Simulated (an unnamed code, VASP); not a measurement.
# Two plane-wave programs on SiC

Contents of POSCAR:

```
SiC
1.0
    0.0570675000      2.1740000000      2.1740000000
    2.2310675000      0.0000000000      2.2310675000
    2.1740000000      2.1740000000      0.0570675000
Si C
1 1
Direct
    0.0000000000      0.0000000000      0.0000000000
    0.7500000000      0.7500000000      0.7500000000
```

INCAR.step1

```
  ALGO = Normal
  EDIFF = 1E-4
  ENCUT = 520
  GGA = PE
  ISMEAR = 0
  LASPH = T
  LCHARG = F
  LREAL = F
  LWAVE = T
  NBANDS = 11
  NELM = 100
  PREC = Accurate
  SIGMA = 0.05
```

INCAR.step2

```
  ALGO = Normal
  EDIFF = 1E-7
  ENCUT = 520
  ISIF = 2
  ISMEAR = 0
  ISTART = 1
  LASPH = T
  LCHARG = F
  LMIXTAU = T
  LREAL = F
  LWAVE = F
  METAGGA = R2SCAN
  NBANDS = 11
  NELM = 100
  PREC = Accurate
  SIGMA = 0.05
```

KPOINTS

```
k-points
0
Gamma
  12 12 12
```

Input for the unnamed code:

```yaml
crystal:
  lattice:
    - [0.0570675, 2.174, 2.174]
    - [2.2310675, 0.0, 2.2310675]
    - [2.174, 2.174, 0.0570675]
  atoms:
    - { symbol: Si, position: [0.0, 0.0, 0.0] }
    - { symbol: C, position: [0.75, 0.75, 0.75] }
basis:
  ecutwfc: 500
kpoints:
  mp_grid: { grid: [12, 12, 12] }
hamiltonian:
  xc: r2scan
scf:
  occupations: { method: gaussian, width: 0.05 }
output:
  forces: true
  stress: true
  eigenvalues: true
```

Change from the starting cell: strain +0.0525 x Voigt [0, 0, 0, 0, 1, 0], atoms carried along.

Alike in both runs: task single point; functional r2SCAN; k mesh 12 × 12 × 12; occupations gaussian, width 0.05 eV; no spin polarisation.

|  | VASP | unnamed code |
| --- | --- | --- |
| version | VASP 6.6.1 | unnamed code |
| potentials or method | VASP PAW PBE potentials, release 64 (Si, C) | scalar-relativistic, plane waves, PAW |
| plane-wave cutoff (eV) | 520 | 500 |
| valence electrons in the cell | 8 | 8 |

VASP gave:

```
gap on the k mesh at the Fermi level (eV)                     : 1.45
least direct gap on the mesh (eV)                             : 4.52
pressure (GPa)                                                : 2.0
traceless stress, the component that is largest in VASP (GPa) : -15.26
rms of the force components (eV/Å)                            : 0.242
```

Problem. What did the unnamed code give for the same quantities?

Solution. gap on the k mesh at the Fermi level (eV): 1.44; least direct gap on the mesh (eV): 4.51; pressure (GPa): 2.1; traceless stress, the component that is largest in VASP (GPa): -15.19; rms of the force components (eV/Å): 0.244.

VASP's potentials were made for PBE, not for r2SCAN. Atom by atom the forces differ by 0.002 eV/Å (rms over components). With one functional, cell and mesh, what is left measures potentials, basis and numerics.

Run times:

- unnamed code: 4.8 s of wall time on 1 thread of an Intel Xeon 6975P-C (Granite Rapids), started by `dft run input.yaml --threads 1 --pin off --max-ram 2560MiB --backend cpu --events-out ev --progress --plain --runs-dir out`.

Each time is that of a single run on a host shared with other jobs, which can slow it. A run may also have computed things that aren't shown. The unnamed code was a development build. These times show the scale of the cost.
